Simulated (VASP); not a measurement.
A run of VASP 6.6.1:

File INCAR:

```
PREC = Accurate ; ENCUT = 600
EDIFF = 1E-6 ; ISMEAR = 0
SIGMA = 0.02 ; LREAL = F
LASPH = T ; NELM = 100
ALGO = Normal ; ISIF = 4
LWAVE = F ; LCHARG = F
GGA = PS ; IBRION = 2
NSW = 50 ; EDIFFG = -0.01
```

The input KPOINTS:

```
Automatic mesh
0
Gamma
  8 8 8
```

The input POSCAR:

```
SrTiO3
1.0
   -2.6208861125      2.6208861125      3.7649144457
    2.6208861125     -2.6208861125      3.7649144457
    2.6208861125      2.6208861125     -3.7649144457
Sr Ti O
2 2 6
Direct
    0.7500000000      0.2500000000      0.5000000000
    0.2500000000      0.7500000000      0.5000000000
    0.0000000000      0.0000000000      0.0000000000
    0.5000000000      0.5000000000      0.0000000000
    0.2500000000      0.2500000000      0.0000000000
    0.7500000000      0.7500000000      0.0000000000
    0.7140332296      0.2140332296      0.9280664592
    0.2140332296      0.2859667704      0.5000000000
    0.2859667704      0.7859667704      0.0719335408
    0.7859667704      0.7140332296      0.5000000000
```

Potentials or basis: VASP PAW PBE potentials, release 64 (Sr_sv, Ti_sv, O).

Launch:

```sh
$ cat potpaw_PBE.64/Sr_sv/POTCAR potpaw_PBE.64/Ti_sv/POTCAR potpaw_PBE.64/O/POTCAR > POTCAR
$ mpirun -np 1 vasp_std > vasp.out
```

Hardware: 1 thread of Oxide Virtual Turin-like Processor, on a shared host.

Q: How long does it take, and how much memory?

A: Run time: 39 min on 1 thread of Oxide Virtual Turin-like Processor, on a shared host, peak memory 0.44 GiB. Counts: scf iterations 63, k points 59, ion steps 9.
